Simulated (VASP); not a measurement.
# CdTe (F-43m) in VASP: single point with PBEsol

Aim: the single point of CdTe with PBEsol.

All numbers are computed with VASP 6.6.1; they aren't measurements. Logs are shortened: lines on timing, memory, paths and dates and some standing lists are left out, and cuts for length are marked.

**1. The cell of the first run**

Symmetry: F-43m, No. 216, cubic system. The conventional cell has a = 6.489 Å, b = 6.489 Å, c = 6.489 Å, α = 90.00°, β = 90.00°, γ = 90.00°. Within 3.7 Å of Cd (site symmetry -43m) lie 4 Te at 2.81 Å. Within 3.7 Å of Te (site symmetry -43m) lie 4 Cd at 2.81 Å.

**2. Single point, PBEsol**

File INCAR:

```
PREC     = Accurate       # precision mode
ENCUT    = 500            # plane-wave cutoff, eV
EDIFF    = 1E-6           # SCF threshold, eV
ISMEAR   = 0              # smearing method
SIGMA    = 0.05           # smearing width, eV
LREAL    = False          # projectors in reciprocal space
LASPH    = True           # aspherical terms in the spheres
NELM     = 120            # most SCF steps
ALGO     = Normal         # electronic algorithm
ISIF     = 2              # what is computed and relaxed
LWAVE    = False          # write WAVECAR
LCHARG   = False          # write CHGCAR
GGA      = PS             # functional
NBANDS   = 46             # bands
GGA_COMPAT= False
```

File KPOINTS:

```
regular mesh
0
Gamma
  4 4 4
```

File POSCAR:

```
CdTe
1.0
    6.4893430541      0.0000000000      0.0000000000
    0.0000000000     -6.4893430541      0.0000000000
    0.0000000000      0.0000000000     -6.4893430541
Cd Te
4 4
Direct
    0.0000000000      0.0000000000      0.0000000000
    0.5000000000      0.5000000000      0.0000000000
    0.5000000000      0.0000000000      0.5000000000
    0.0000000000      0.5000000000      0.5000000000
    0.7500000000      0.7500000000      0.7500000000
    0.2500000000      0.2500000000      0.7500000000
    0.2500000000      0.7500000000      0.2500000000
    0.7500000000      0.2500000000      0.2500000000
```

Potentials or basis: VASP PAW PBE potentials, release 64 (Cd, Te).

Started as:

```bash
cat potpaw_PBE.64/Cd/POTCAR potpaw_PBE.64/Te/POTCAR > POTCAR
mpirun -np 1 vasp_std > vasp.out
```

OUTCAR:

```text
PREC = Accurate
   ENCUT = 500
   EDIFF = 1E-6
   ISMEAR = 0
   LREAL = False
   LASPH = True
   NELM = 120
   ISIF = 2
   GGA = PS

 ion  position               nearest neighbor table
   1  0.000  0.000  0.000-   5 2.81   6 2.81   7 2.81   8 2.81
   2  0.500  0.500  0.000-   5 2.81   6 2.81   7 2.81   8 2.81
   3  0.500  0.000  0.500-   5 2.81   6 2.81   7 2.81   8 2.81
   4  0.000  0.500  0.500-   5 2.81   6 2.81   7 2.81   8 2.81
   5  0.750  0.750  0.750-   1 2.81   2 2.81   3 2.81   4 2.81
   6  0.250  0.250  0.750-   1 2.81   2 2.81   3 2.81   4 2.81
   7  0.250  0.750  0.250-   1 2.81   2 2.81   3 2.81   4 2.81
   8  0.750  0.250  0.250-   1 2.81   2 2.81   3 2.81   4 2.81

  LATTYP: Found a simple cubic cell.
 ALAT       =     6.4893430541

  Lattice vectors:

 A1 = (   6.4893430541,   0.0000000000,   0.0000000000)
 A2 = (   0.0000000000,  -6.4893430541,   0.0000000000)
 A3 = (   0.0000000000,   0.0000000000,  -6.4893430541)

Analysis of symmetry for initial positions (statically):
=====================================================================
 Subroutine PRICEL returns following result:

  LATTYP: Found a face centered cubic cell.
 ALAT       =     6.4893430541

  Lattice vectors:

 A1 = (   3.2446715270,   3.2446715270,   0.0000000000)
 A2 = (   3.2446715270,   0.0000000000,  -3.2446715270)
 A3 = (   0.0000000000,   3.2446715270,  -3.2446715270)

   4 primitive cells build up your supercell.

 Routine SETGRP: Setting up the symmetry group for a
 simple cubic supercell.

 Subroutine GETGRP returns: Found 24 space group operations
 (whereof 24 operations were pure point group operations)
 out of a pool of 48 trial point group operations.

The static configuration has the point symmetry T_d .

Analysis of symmetry for dynamics (positions and initial velocities):
=====================================================================
 Subroutine PRICEL returns following result:

  LATTYP: Found a face centered cubic cell.
 ALAT       =     6.4893430541

  Lattice vectors:

 A1 = (   3.2446715270,   3.2446715270,   0.0000000000)
 A2 = (   3.2446715270,   0.0000000000,  -3.2446715270)
 A3 = (   0.0000000000,   3.2446715270,  -3.2446715270)

   4 primitive cells build up your supercell.

 Routine SETGRP: Setting up the symmetry group for a
 simple cubic supercell.

 Subroutine GETGRP returns: Found 24 space group operations
 (whereof 24 operations were pure point group operations)
 out of a pool of 48 trial point group operations.

The dynamic configuration has the point symmetry T_d .

 Subroutine INISYM returns: Found 24 space group operations
 (whereof 24 operations are pure point group operations),
 and found     4 'primitive' translations

----------------------------------------------------------------------------------------

                                     Primitive cell

  volume of cell :      68.3191

  direct lattice vectors                    reciprocal lattice vectors
     3.244671527  3.244671527  0.000000000     0.154098803  0.154098803  0.154098803
     3.244671527  0.000000000 -3.244671527     0.154098803 -0.154098803 -0.154098803
     0.000000000  3.244671527 -3.244671527    -0.154098803  0.154098803 -0.154098803

  length of vectors
     4.588658479  4.588658479  4.588658479     0.266906957  0.266906957  0.266906957

  position of ions in fractional coordinates (direct lattice)
     0.000000000  0.000000000  0.000000000
     0.250000000  0.250000000  0.250000000

  ion indices of the primitive-cell ions
   primitive index   ion index
                 1           1
                 2           5

----------------------------------------------------------------------------------------

 KPOINTS: regular mesh

Automatic generation of k-mesh.
 Grid dimensions read from file:
 generate k-points for:    4    4    4

 Generating k-lattice:

  Cartesian coordinates                     Fractional coordinates (reciprocal lattice)
     0.038524701  0.000000000  0.000000000     0.250000000  0.000000000  0.000000000
     0.000000000 -0.038524701  0.000000000     0.000000000  0.250000000  0.000000000
     0.000000000  0.000000000 -0.038524701     0.000000000  0.000000000  0.250000000

  Length of vectors
     0.038524701  0.038524701  0.038524701

  Shift w.r.t. Gamma in fractional coordinates (k-lattice)
     0.000000000  0.000000000  0.000000000

 Subroutine IBZKPT returns following result:
 ===========================================

 Found     10 irreducible k-points:

 Following reciprocal coordinates:
            Coordinates               Weight
  0.000000  0.000000  0.000000      1.000000
  0.250000  0.000000  0.000000      6.000000
  0.500000  0.000000  0.000000      3.000000
  0.250000  0.250000  0.000000     12.000000
  0.500000  0.250000  0.000000     12.000000
  0.500000  0.500000  0.000000      3.000000
  0.250000  0.250000  0.250000      8.000000
  0.500000  0.250000  0.250000     12.000000
  0.500000  0.500000  0.250000      6.000000
  0.500000  0.500000  0.500000      1.000000
   k-points           NKPTS =     10   k-points in BZ     NKDIM =     10   number of bands    NBANDS=     46
   number of dos      NEDOS =    301   number of ions     NIONS =      8
   total plane-waves  NPLWV = 110592
   dimension x,y,z NGX =    48 NGY =   48 NGZ =   48
   dimension x,y,z NGXF=    96 NGYF=   96 NGZF=   96
   ions per type =               4   4
   NGX,Y,Z   is equivalent  to a cutoff of  12.30, 12.30, 12.30 a.u.
   NGXF,Y,Z  is equivalent  to a cutoff of  24.59, 24.59, 24.59 a.u.
 SYSTEM =  unknown system
   PREC   = accura    normal or accurate (medium, high low for compatibility)
   ISTART =      0    job   : 0-new  1-cont  2-samecut
   ICHARG =      2    charge: 1-file 2-atom 10-const
   ISPIN  =      1    spin polarized calculation?
   LNONCOLLINEAR =      F non collinear calculations
   LSORBIT =      F    spin-orbit coupling
   LASPH  =      T    aspherical Exc in radial PAW
   ENCUT  =  500.0 eV  36.75 Ry    6.06 a.u.  11.83 11.83 11.83*2*pi/ulx,y,z
   NELM   =    120;   NELMIN=  2; NELMDL= -5     # of ELM steps
   EDIFF  = 0.1E-05   stopping-criterion for ELM
   LREAL  =      F    real-space projection
   EDIFFG = 0.1E-04   stopping-criterion for IOM
   NSW    =      0    number of steps for IOM
   IBRION =     -1    ionic relax: 0-MD 1-quasi-New 2-CG
   NFREE  =      0    steps in history (QN), initial steepest desc. (CG)
   ISIF   =      2    stress and relaxation
   ISYM   =      2    0-nonsym 1-usesym 2-fastsym
   POTIM  = 0.5000    time-step for ionic-motion
   TEBEG  =    0.0;   TEEND  =   0.0 temperature during run
   PSTRESS=    0.0 pullay stress
   NELECT =      72.0000    total number of electrons
   NUPDOWN=      -1.0000    fix difference up-down
   EMIN   =  10.00;   EMAX   =-10.00  energy-range for DOS
   EFERMI =   0.00;   METHOD = LEGACY
   ISMEAR =     0;   SIGMA  =   0.05  broadening in eV -4-tet -1-fermi 0-gaus
   EFERMI_NEDOS =   21; number of points for ismear=-14 and -15
   IALGO  =     38    algorithm
   IMIX   =      4    mixing-type and parameters
     AMIX     =   0.40;   BMIX     =  1.00
     AMIX_MAG =   1.60;   BMIX_MAG =  1.00
  volume/ion in A,a.u.               =      34.16       230.52
  Fermi-wavevector in a.u.,A,eV,Ry     =   1.049506  1.983279 14.986312  1.101463
  Thomas-Fermi vector in A             =   2.184471
   LORBIT       =      0    0 simple, 1 ext, 2 COOP (PROOUT), +10 PAW based schemes
   GGA     = PS    functional components
   LHFCALC =     F    Hartree Fock is set to
   AEXX    =    0.0000 exact exchange contribution
   IVDW    =     0    specifies the selected vdW correction
   LEPSILON=     F    determine dielectric tensor
   LRPA    =     F    only Hartree local field effects (RPA)
 non-spin polarized calculation
 Gauss-broadening in eV      SIGMA  =   0.05
  energy-cutoff  :      500.00
  volume of cell :      273.28
 maximum number of plane-waves:      6968
 NGX is ok and might be reduce to    48

 number of electron      71.9999972 magnetization

 Free energy of the ion-electron system (eV)
  ---------------------------------------------------
  ext. energy  EPLUGINS =         0.00000000
  ---------------------------------------------------
  free energy    TOTEN  =       -21.95567313 eV

  energy without entropy =      -21.95567313  energy(sigma->0) =      -21.95567313

 E-fermi :   2.4307     XC(G=0):  -8.7640

 val. band max:        2.1766705226   @ k =   0.0000   0.0000   0.0000
 cond. band min:       2.8270666930   @ k =   0.0000   0.0000   0.0000
 fundamental gap:      0.6503961704
 Fermi energy:         2.4306760546

 k-point     1 :       0.0000    0.0000    0.0000
  band No.  band energies     occupation
      1      -9.0134      2.00000
      2      -8.4876      2.00000
      3      -8.4876      2.00000
      4      -8.4876      2.00000
      5      -6.0665      2.00000
      6      -6.0665      2.00000
[... 38 lines left out ...]
     45       6.7249      0.00000
     46       6.7249      0.00000

 k-point     2 :       0.2500    0.0000    0.0000
  band No.  band energies     occupation
      1      -8.9350      2.00000
      2      -8.5611      2.00000
      3      -8.4885      2.00000
      4      -8.4885      2.00000
      5      -6.0446      2.00000
      6      -6.0446      2.00000
[... 38 lines left out ...]
     45       7.2937      0.00000
     46       7.2937      0.00000

 k-point     3 :       0.5000    0.0000    0.0000
  band No.  band energies     occupation
      1      -8.7457      2.00000
      2      -8.7457      2.00000
      3      -8.4893      2.00000
      4      -8.4893      2.00000
      5      -5.9890      2.00000
      6      -5.9890      2.00000
[... 38 lines left out ...]
     45       7.6512      0.00000
     46       7.6512      0.00000

 k-point     4 :       0.2500    0.2500    0.0000
  band No.  band energies     occupation
      1      -8.8675      2.00000
      2      -8.5505      2.00000
      3      -8.5505      2.00000
      4      -8.4992      2.00000
      5      -6.0428      2.00000
      6      -6.0304      2.00000
[... 38 lines left out ...]
     45       7.0521      0.00000
     46       7.5431      0.00000

 k-point     5 :       0.5000    0.2500    0.0000
  band No.  band energies     occupation
      1      -8.7063      2.00000
      2      -8.7063      2.00000
      3      -8.5249      2.00000
      4      -8.5249      2.00000
      5      -6.0025      2.00000
      6      -6.0025      2.00000
[... 38 lines left out ...]
     45       7.5159      0.00000
     46       7.5165      0.00000

 k-point     6 :       0.5000    0.5000    0.0000
  band No.  band energies     occupation
      1      -8.6137      2.00000
      2      -8.6137      2.00000
      3      -8.6137      2.00000
      4      -8.6137      2.00000
      5      -5.9862      2.00000
      6      -5.9862      2.00000
[... 38 lines left out ...]
     45       7.7258      0.00000
     46       7.7258      0.00000

 k-point     7 :       0.2500    0.2500    0.2500
  band No.  band energies     occupation
      1      -8.8113      2.00000
      2      -8.5501      2.00000
      3      -8.5501      2.00000
      4      -8.5501      2.00000
      5      -6.0306      2.00000
      6      -6.0306      2.00000
[... 38 lines left out ...]
     45       7.2745      0.00000
     46       7.4444      0.00000

 k-point     8 :       0.5000    0.2500    0.2500
  band No.  band energies     occupation
      1      -8.6781      2.00000
      2      -8.6781      2.00000
      3      -8.5498      2.00000
      4      -8.5498      2.00000
      5      -6.0068      2.00000
      6      -6.0068      2.00000
[... 38 lines left out ...]
     45       7.9116      0.00000
     46       7.9129      0.00000

 k-point     9 :       0.5000    0.5000    0.2500
  band No.  band energies     occupation
      1      -8.6122      2.00000
      2      -8.6122      2.00000
      3      -8.6122      2.00000
      4      -8.6122      2.00000
      5      -5.9950      2.00000
      6      -5.9950      2.00000
[... 38 lines left out ...]
     45       7.5836      0.00000
     46       7.5836      0.00000

 k-point    10 :       0.5000    0.5000    0.5000
  band No.  band energies     occupation
      1      -8.6107      2.00000
      2      -8.6107      2.00000
      3      -8.6107      2.00000
      4      -8.6107      2.00000
      5      -6.0030      2.00000
      6      -6.0030      2.00000
[... 38 lines left out ...]
     45       7.3080      0.00000
     46       7.3080      0.00000

------------------------ aborting loop because EDIFF is reached ----------------------------------------

  FORCE on cell =-STRESS in cart. coord.  units (eV):
  Direction    XX          YY          ZZ          XY          YZ          ZX
  --------------------------------------------------------------------------------------
  -------------------------------------------------------------------------------------
  Total        0.2551922      0.2551922      0.2551922     -0.0000000      0.0000000     -0.0000000
  in kB        1.4961524      1.4961524      1.4961524     -0.0000000      0.0000000     -0.0000000
  external PRESSURE =       1.4961524 kB  Pullay stress =       0.0000000 kB

 VOLUME and BASIS-vectors are now :
 -----------------------------------------------------------------------------
  energy-cutoff  :      500.00
  volume of cell :      273.28
      direct lattice vectors                 reciprocal lattice vectors
     6.489343054  0.000000000  0.000000000     0.154098803  0.000000000  0.000000000
     0.000000000 -6.489343054  0.000000000     0.000000000 -0.154098803  0.000000000
     0.000000000  0.000000000 -6.489343054     0.000000000  0.000000000 -0.154098803

 POSITION                                       TOTAL-FORCE (eV/Angst)
 -----------------------------------------------------------------------------------
      0.00000      0.00000      0.00000         0.000000      0.000000     -0.000000
      3.24467     -3.24467      0.00000        -0.000000     -0.000000     -0.000000
      3.24467      0.00000     -3.24467        -0.000000      0.000000     -0.000000
      0.00000     -3.24467     -3.24467        -0.000000     -0.000000      0.000000
      4.86701     -4.86701     -4.86701        -0.000000     -0.000000      0.000000
      1.62234     -1.62234     -4.86701         0.000000      0.000000      0.000000
      1.62234     -4.86701     -1.62234         0.000000     -0.000000     -0.000000
      4.86701     -1.62234     -1.62234         0.000000     -0.000000      0.000000
 -----------------------------------------------------------------------------------
    total drift:                                0.000000     -0.000000      0.000000

  FREE ENERGIE OF THE ION-ELECTRON SYSTEM (eV)
  ---------------------------------------------------
  free  energy   TOTEN  =       -21.9556731271 eV

  energy  without entropy=      -21.9556731271  energy(sigma->0) =      -21.95567313
```

It took 3.1 min on 1 thread of Intel Xeon 8259CL, shared host; peak memory 0.37 GiB.

What came out:

| Quantity | Value |
| --- | --- |
| Free energy | -21.9557 eV |
| Pressure | 0.1 GPa |
| Band gap on the k mesh | 0.65 eV |

Levels at points of the mesh, in eV from the valence-band top:
```
           k point  band 33  band 34  band 35  band 36  band 37  band 38  band 39  band 40
(0.00, 0.00, 0.00)    -1.87     0.00     0.00     0.00     0.65     2.50     2.50     2.50
(0.50, 0.00, 0.00)    -1.09    -1.09    -1.09    -1.09     2.88     2.88     3.23     3.23
(0.50, 0.50, 0.00)    -0.81    -0.81    -0.81    -0.81     3.07     3.07     3.07     3.07
(0.50, 0.50, 0.50)    -0.78    -0.78    -0.78    -0.78     1.73     1.73     1.73     1.73
```

Caveat: semilocal functionals underestimate gaps, and a narrow one can read as zero; the PAW data sets were made with another functional, which shifts forces and pressure a little; spin-orbit coupling is left out, which moves the levels of the heavy elements.
